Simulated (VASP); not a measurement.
Input of a VASP 6.6.1 run:

File POSCAR:

```
Mn
1.0
    2.3183090676      0.0000000000      0.0000000000
    0.0000000000      2.3183090676      0.0000000000
    0.0000000000      0.0000000000      2.3183090676
Mn
1
Direct
    0.0000000000      0.0000000000      0.0000000000
```

Contents of INCAR.step1:

```
SYSTEM = Mn
ALGO = Normal ; EDIFF = 1E-4
ENCUT = 520 ; GGA = PE
ISMEAR = -1 ; LASPH = .TRUE.
LCHARG = .FALSE. ; LREAL = .FALSE.
LWAVE = .TRUE. ; NBANDS = 12
NELM = 60 ; PREC = Accurate
SIGMA = 0.1
```

The input INCAR.step2:

```
SYSTEM = Mn
ALGO = Normal ; EDIFF = 1E-6
ENCUT = 520 ; ISIF = 2
ISMEAR = -1 ; ISTART = 1
LASPH = .TRUE. ; LCHARG = .TRUE.
LELF = .TRUE. ; LMIXTAU = .TRUE.
LREAL = .FALSE. ; LVHAR = .TRUE.
LWAVE = .FALSE. ; METAGGA = R2SCAN
NBANDS = 12 ; NELM = 60
PREC = Accurate ; SIGMA = 0.1
```

Contents of KPOINTS:

```
k-points
0
G
  16 16 16
  0 0 0
```

Potentials or basis: VASP PAW PBE potentials, release 64 (Mn_pv).

Run with:

```console
$ cat potpaw_PBE.64/Mn_pv/POTCAR > POTCAR
$ cp INCAR.step1 INCAR
$ mpirun -np 1 vasp_std > vasp.out
$ cp INCAR.step2 INCAR
$ mpirun -np 1 vasp_std > vasp.out
```

(1) Predict the pressure.

## Answers

(1) -14.8 GPa.

Caveat: the PAW data sets were made with another functional, which shifts forces and pressure a little; the run has no spin polarisation.

Time and hardware: the r2SCAN single point behind this took 57 s (wall time) on one MPI rank of Intel Xeon Platinum 8259CL (Skylake/Cascade Lake). The host was shared, so the time is rough.
